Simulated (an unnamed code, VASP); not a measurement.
**One calculation of RbZnCl3, two programs**

```xyz
5
Lattice="4.9381 0.0000 0.0000 0.0000 4.9381 0.0000 0.0000 0.0000 4.9381" Properties=species:S:1:pos:R:3 pbc="T T T"
Rb    0.0000    0.0000    0.0000
Zn    2.4690    2.4690    2.4690
Cl    2.4690    2.4690    0.0000
Cl    2.4690    0.0000    2.4690
Cl    0.0000    2.4690    2.4690
```

Alike in both runs: task single point; functional PBE; k mesh 6 × 6 × 6; no spin polarisation.

|  | VASP | unnamed code |
| --- | --- | --- |
| version | VASP 6.6.1 | unnamed code |
| potentials or method | VASP PAW PBE potentials, release 64 (Rb_sv, Zn, Cl) | plane waves, PAW |
| plane-wave cutoff (eV) | 520 | 420 |
| occupations | gaussian, width 0.01 eV | fixed |
| valence electrons in the cell | 42 | 42 |

```tsv
	VASP	unnamed code	unnamed code less VASP
gap on the k mesh at the Fermi level (eV)	1.54	1.54	-0.004
pressure (GPa)	1.7	1.6	-0.03
```

Run times:

- unnamed code: 2.7 s of wall time on 2 threads of an Arm Neoverse V2, started by `dft run input.yaml --threads 2 --pin off --max-ram 3686MiB --backend cpu --events-out ev --progress --plain --runs-dir out`.

Each time is that of a single run on a host shared with other jobs, which can slow it. A time includes anything else that the run computed. The unnamed code was a development build. These times show the scale of the cost.
